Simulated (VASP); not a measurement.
# Eu in VASP: a series of runs

The runs below take Eu through single point, with PBEsol, PBE.

All numbers are computed with VASP 6.6.1; they aren't measurements. Logs are shortened: lines on timing, memory, paths and dates and some standing lists are left out, and cuts for length are marked.

## Step 1: The cell of the first run

The typed cell holds 1 atom: a = 3.993 Å, b = 3.982 Å, c = 4.025 Å, α = 108.90°, β = 110.89°, γ = 109.25°.

## Step 2: Single point, PBEsol, collinear spin, ferromagnetic start (the cell strained at random)

The input, INCAR:

```
ALGO     = Normal         # electronic algorithm
EDIFF    = 1E-6           # SCF threshold, eV
ENCUT    = 520            # plane-wave cutoff, eV
GGA      = PS             # functional
ISIF     = 2              # what is computed and relaxed
ISMEAR   = -1             # smearing method
ISPIN    = 2              # spin polarisation
LASPH    = T              # aspherical terms in the spheres
LCHARG   = F              # write CHGCAR
LMAXMIX  = 6              # l up to which the mixer works
LORBIT   = 11             # projections on sites
LREAL    = F              # projectors in reciprocal space
LWAVE    = F              # write WAVECAR
MAGMOM   = 7              # initial moments
NBANDS   = 18             # bands
NELM     = 150            # most SCF steps
PREC     = Accurate       # precision mode
SIGMA    = 0.05           # smearing width, eV
```

The input, KPOINTS:

```
k-points
0
Gamma
  8 8 8
```

The input, POSCAR:

```
Eu
1.0
   -2.3423030000      2.2598760000      2.3128180000
    2.3088990000     -2.2839530000      2.3034910000
    2.3461390000      2.2877900000     -2.3368950000
Eu
1
Direct
   -0.0188590000     -0.0024510000     -0.0087430000
```

Potentials or basis: VASP PAW PBE potentials, release 64 (Eu).

Command:

```console
cat potpaw_PBE.64/Eu/POTCAR > POTCAR
mpirun -np 1 vasp_std > vasp.out
```

OUTCAR:

```text
EDIFF = 1E-6
   ENCUT = 520
   GGA = PS
   ISIF = 2
   ISMEAR = -1
   ISPIN = 2
   LASPH = T
   LORBIT = 11
   LREAL = F
   NELM = 150
   PREC = Accurate

 ion  position               nearest neighbor table
   1  0.981  0.998  0.991-

  LATTYP: Found a triclinic cell.
 ALAT       =    10.3546828168
 B/A-ratio  =     0.6279592390
 C/A-ratio  =     0.3822803804
 COS(alpha) =     0.0174761085
 COS(beta)  =     0.2719882674
 COS(gamma) =     0.9492807341

  Lattice vectors:

 A1 = (  -9.3062400000,   4.5399920000,   0.0427310000)
 A2 = (  -4.6512020000,   4.5438290000,   0.0093270000)
 A3 = (  -2.3127350000,  -2.2637130000,  -2.2794140000)

Analysis of symmetry for initial positions (statically):
=====================================================================
 Subroutine PRICEL returns:
 Original cell was already a primitive cell.

 Routine SETGRP: Setting up the symmetry group for a
 triclinic supercell.

 Subroutine GETGRP returns: Found  2 space group operations
 (whereof  1 operations were pure point group operations)
 out of a pool of  2 trial point group operations.

The static configuration has the point symmetry C_1 .
 The point group associated with its full space group is S_2 .

Analysis of symmetry for dynamics (positions and initial velocities):
=====================================================================
 Subroutine PRICEL returns:
 Original cell was already a primitive cell.

 Routine SETGRP: Setting up the symmetry group for a
 triclinic supercell.

 Subroutine GETGRP returns: Found  2 space group operations
 (whereof  1 operations were pure point group operations)
 out of a pool of  2 trial point group operations.

The dynamic configuration has the point symmetry C_1 .
 The point group associated with its full space group is S_2 .

Analysis of structural, dynamic, and magnetic symmetry:
=====================================================================
 Subroutine PRICEL returns:
 Original cell was already a primitive cell.

 Routine SETGRP: Setting up the symmetry group for a
 triclinic supercell.

 Subroutine GETGRP returns: Found  2 space group operations
 (whereof  1 operations were pure point group operations)
 out of a pool of  2 trial point group operations.

The overall configuration has the point symmetry C_1 .
 The point group associated with its full space group is S_2 .

 Subroutine INISYM returns: Found  2 space group operations
 (whereof  1 operations are pure point group operations),
 and found     1 'primitive' translations

----------------------------------------------------------------------------------------

                                     Primitive cell

  volume of cell :      48.8587

  direct lattice vectors                    reciprocal lattice vectors
    -2.342303000  2.259876000  2.312818000     0.001380607  0.221044892  0.217786161
     2.308899000 -2.283953000  2.303491000     0.216385951  0.000972676  0.218194141
     2.346139000  2.287790000 -2.336895000     0.214659274  0.219726242  0.002699305

  length of vectors
     3.992812290  3.981648740  4.024851492     0.310312041  0.307298729  0.307189699

  position of ions in fractional coordinates (direct lattice)
     0.981141000  0.997549000  0.991257000

  ion indices of the primitive-cell ions
   primitive index   ion index
                 1           1

----------------------------------------------------------------------------------------

 KPOINTS: k-points

Automatic generation of k-mesh.
 Grid dimensions read from file:
 generate k-points for:    8    8    8

 Generating k-lattice:

  Cartesian coordinates                     Fractional coordinates (reciprocal lattice)
     0.000172576  0.027630612  0.027223270     0.125000000 -0.000000000 -0.000000000
     0.027048244  0.000121584  0.027274268     0.000000000  0.125000000  0.000000000
     0.026832409  0.027465780  0.000337413     0.000000000 -0.000000000  0.125000000

  Length of vectors
     0.038789005  0.038412341  0.038398712

  Shift w.r.t. Gamma in fractional coordinates (k-lattice)
     0.000000000  0.000000000  0.000000000

 Subroutine IBZKPT returns following result:
 ===========================================

 Found    260 irreducible k-points:

 Following reciprocal coordinates:
            Coordinates               Weight
  0.000000  0.000000  0.000000      1.000000
  0.125000 -0.000000 -0.000000      2.000000
  0.250000 -0.000000 -0.000000      2.000000
  0.375000  0.000000  0.000000      2.000000
  0.500000 -0.000000 -0.000000      1.000000
 -0.000000  0.125000 -0.000000      2.000000
[... 16 lines left out ...]
  0.125000  0.375000  0.000000      2.000000
  0.250000  0.375000  0.000000      2.000000
 [... further k-points ...]
   k-points           NKPTS =    260   k-points in BZ     NKDIM =    260   number of bands    NBANDS=     18
   number of dos      NEDOS =    301   number of ions     NIONS =      1
   total plane-waves  NPLWV =  27000
   dimension x,y,z NGX =    30 NGY =   30 NGZ =   30
   dimension x,y,z NGXF=    60 NGYF=   60 NGZF=   60
   ions per type =               1
   NGX,Y,Z   is equivalent  to a cutoff of  12.49, 12.53, 12.39 a.u.
   NGXF,Y,Z  is equivalent  to a cutoff of  24.98, 25.05, 24.78 a.u.
 SYSTEM =  unknown system
   PREC   = accura    normal or accurate (medium, high low for compatibility)
   ISTART =      0    job   : 0-new  1-cont  2-samecut
   ICHARG =      2    charge: 1-file 2-atom 10-const
   ISPIN  =      2    spin polarized calculation?
   LNONCOLLINEAR =      F non collinear calculations
   LSORBIT =      F    spin-orbit coupling
   LASPH  =      T    aspherical Exc in radial PAW
   ENCUT  =  520.0 eV  38.22 Ry    6.18 a.u.   7.42  7.40  7.48*2*pi/ulx,y,z
   NELM   =    150;   NELMIN=  2; NELMDL= -5     # of ELM steps
   EDIFF  = 0.1E-05   stopping-criterion for ELM
   LREAL  =      F    real-space projection
   EDIFFG = 0.1E-04   stopping-criterion for IOM
   NSW    =      0    number of steps for IOM
   IBRION =     -1    ionic relax: 0-MD 1-quasi-New 2-CG
   NFREE  =      0    steps in history (QN), initial steepest desc. (CG)
   ISIF   =      2    stress and relaxation
   ISYM   =      2    0-nonsym 1-usesym 2-fastsym
   POTIM  = 0.5000    time-step for ionic-motion
   TEBEG  =    0.0;   TEEND  =   0.0 temperature during run
   PSTRESS=    0.0 pullay stress
   NELECT =      17.0000    total number of electrons
   NUPDOWN=      -1.0000    fix difference up-down
   EMIN   =  10.00;   EMAX   =-10.00  energy-range for DOS
   EFERMI =   0.00;   METHOD = LEGACY
   ISMEAR =    -1;   SIGMA  =   0.05  broadening in eV -4-tet -1-fermi 0-gaus
   EFERMI_NEDOS =   21; number of points for ismear=-14 and -15
   IALGO  =     38    algorithm
   IMIX   =      4    mixing-type and parameters
     AMIX     =   0.40;   BMIX     =  1.00
     AMIX_MAG =   1.60;   BMIX_MAG =  1.00
  volume/ion in A,a.u.               =      48.86       329.71
  Fermi-wavevector in a.u.,A,eV,Ry     =   1.151447  2.175919 18.039007  1.325830
  Thomas-Fermi vector in A             =   2.288104
   LORBIT       =     11    0 simple, 1 ext, 2 COOP (PROOUT), +10 PAW based schemes
   GGA     = PS    functional components
   LHFCALC =     F    Hartree Fock is set to
   AEXX    =    0.0000 exact exchange contribution
   IVDW    =     0    specifies the selected vdW correction
   LEPSILON=     F    determine dielectric tensor
   LRPA    =     F    only Hartree local field effects (RPA)
 spin polarized calculation
  energy-cutoff  :      520.00
  volume of cell :       48.86
 maximum number of plane-waves:      1334
 NGX is ok and might be reduce to    30

 number of electron      17.0000001 magnetization       7.3741293

 Free energy of the ion-electron system (eV)
  ---------------------------------------------------
  ext. energy  EPLUGINS =         0.00000000
  ---------------------------------------------------
  free energy    TOTEN  =       -11.56931780 eV

  energy without entropy =      -11.55533296  energy(sigma->0) =      -11.56232538

 E-fermi :   1.4828     XC(G=0):  -8.3573

 val. band max:        1.4797776150   @ k =   0.1250   0.2500   0.2500
 cond. band min:       1.4873409837   @ k =   0.2500   0.2500   0.3750
 fundamental gap:      0.0075633687
 Fermi energy:         1.4827505715

 spin component 1

 k-point     1 :       0.0000    0.0000    0.0000
  band No.  band energies     occupation
      1     -40.3024      1.00000
      2     -18.9512      1.00000
      3     -18.9485      1.00000
      4     -18.9456      1.00000
      5      -2.7156      1.00000
      6       0.9560      0.99997
[... 10 lines left out ...]
     17       4.7078      0.00000
     18      10.1075      0.00000

 k-point     2 :       0.1250   -0.0000   -0.0000
  band No.  band energies     occupation
      1     -40.2997      1.00000
      2     -18.9892      1.00000
      3     -18.9629      1.00000
      4     -18.9500      1.00000
      5      -2.4027      1.00000
      6       0.9586      0.99997
[... 10 lines left out ...]
     17       4.5789      0.00000
     18      10.4615      0.00000

 k-point     3 :       0.2500   -0.0000   -0.0000
  band No.  band energies     occupation
      1     -40.2931      1.00000
      2     -19.0886      1.00000
      3     -18.9975      1.00000
      4     -18.9507      1.00000
      5      -1.5584      1.00000
      6       0.9587      0.99997
[... 412 lines left out ...]
 k-point    23 :       0.1250    0.3750    0.0000
  band No.  band energies     occupation
      1     -40.2839      1.00000
      2     -19.2069      1.00000
      3     -19.0495      1.00000
      4     -18.9624      1.00000
      5      -0.0174      1.00000
      6       0.9554      0.99997
[... 10 lines left out ...]
     17       6.4180      0.00000
     18       7.3190      0.00000

 k-point    24 :       0.2500    0.3750    0.0000
  band No.  band energies     occupation
      1     -40.2821      1.00000
      2     -19.1757      1.00000
      3     -19.0984      1.00000
      4     -18.9828      1.00000
      5       0.6480      1.00000
      6       0.9598      0.99997
[... 10 lines left out ...]
     17       6.1380      0.00000
     18       7.3701      0.00000

 [... further k-points ...]

 spin component 2

 k-point     1 :       0.0000    0.0000    0.0000
  band No.  band energies     occupation
      1     -37.1778      1.00000
      2     -16.6034      1.00000
      3     -16.5998      1.00000
      4     -16.5974      1.00000
      5      -1.9681      1.00000
      6       3.9977      0.00000
[... 10 lines left out ...]
     17       5.9501      0.00000
     18      11.1654      0.00000

 k-point     2 :       0.1250   -0.0000   -0.0000
  band No.  band energies     occupation
      1     -37.1742      1.00000
      2     -16.6529      1.00000
      3     -16.6193      1.00000
      4     -16.6017      1.00000
      5      -1.6434      1.00000
      6       3.8080      0.00000
[... 10 lines left out ...]
     17       5.9799      0.00000
     18      11.4727      0.00000

 k-point     3 :       0.2500   -0.0000   -0.0000
  band No.  band energies     occupation
      1     -37.1655      1.00000
      2     -16.7808      1.00000
      3     -16.6629      1.00000
      4     -16.6027      1.00000
      5      -0.7757      1.00000
      6       3.2317      0.00000
[... 412 lines left out ...]
 k-point    23 :       0.1250    0.3750    0.0000
  band No.  band energies     occupation
      1     -37.1532      1.00000
      2     -16.9323      1.00000
      3     -16.7271      1.00000
      4     -16.6187      1.00000
      5       0.7919      1.00000
      6       2.5281      0.00000
[... 10 lines left out ...]
     17       7.7362      0.00000
     18       8.5948      0.00000

 k-point    24 :       0.2500    0.3750    0.0000
  band No.  band energies     occupation
      1     -37.1509      1.00000
      2     -16.8922      1.00000
      3     -16.7912      1.00000
      4     -16.6439      1.00000
      5       1.5548      0.19132
      6       2.3360      0.00000
[... 10 lines left out ...]
     17       7.4641      0.00000
     18       8.6788      0.00000

 [... further k-points ...]

------------------------ aborting loop because EDIFF is reached ----------------------------------------

  FORCE on cell =-STRESS in cart. coord.  units (eV):
  Direction    XX          YY          ZZ          XY          YZ          ZX
  --------------------------------------------------------------------------------------
  -------------------------------------------------------------------------------------
  Total       -0.8088783     -0.7931685     -0.8061838     -0.0043541      0.0383928      0.0525306
  in kB      -26.5247892    -26.0096296    -26.4364280     -0.1427803      1.2589796      1.7225864
  external PRESSURE =     -26.3236156 kB  Pullay stress =       0.0000000 kB

 VOLUME and BASIS-vectors are now :
 -----------------------------------------------------------------------------
  energy-cutoff  :      520.00
  volume of cell :       48.86
      direct lattice vectors                 reciprocal lattice vectors
    -2.342303000  2.259876000  2.312818000     0.001380607  0.221044892  0.217786161
     2.308899000 -2.283953000  2.303491000     0.216385951  0.000972676  0.218194141
     2.346139000  2.287790000 -2.336895000     0.214659274  0.219726242  0.002699305

 POSITION                                       TOTAL-FORCE (eV/Angst)
 -----------------------------------------------------------------------------------
      2.33074      2.20669      2.25058         0.000000      0.000000      0.000000
 -----------------------------------------------------------------------------------
    total drift:                               -0.000012      0.000005      0.000019

  FREE ENERGIE OF THE ION-ELECTRON SYSTEM (eV)
  ---------------------------------------------------
  free  energy   TOTEN  =       -11.5693177968 eV

  energy  without entropy=      -11.5553329552  energy(sigma->0) =      -11.56232538

 total charge

# of ion       s       p       d       f       tot
--------------------------------------------------
    1        2.075   5.691   0.235   6.678  14.680

 magnetization (x)

# of ion       s       p       d       f       tot
--------------------------------------------------
    1       -0.003  -0.087   0.125   6.677   6.712
```

It took 13 min on 1 thread of Intel Xeon Platinum 8488C (Sapphire Rapids), shared host; peak memory 0.49 GiB.

What came out:

```yaml
Free_energy: -11.5693 eV
Pressure: -2.6 GPa
Net_moment: 7.37 μB per cell
Site_moments: Eu +6.71 μB
Valence_electrons_inside_the_program's_atomic_spheres: Eu 14.68
```

Caveat: the cell differs from its parent crystal (the cell strained at random); the PAW data sets were made with another functional, which shifts forces and pressure a little; spin-orbit coupling is left out, which moves the levels of the heavy elements; semilocal functionals describe open f shells poorly, which spoils levels, moments and volumes.

[end of part 1 of 2]
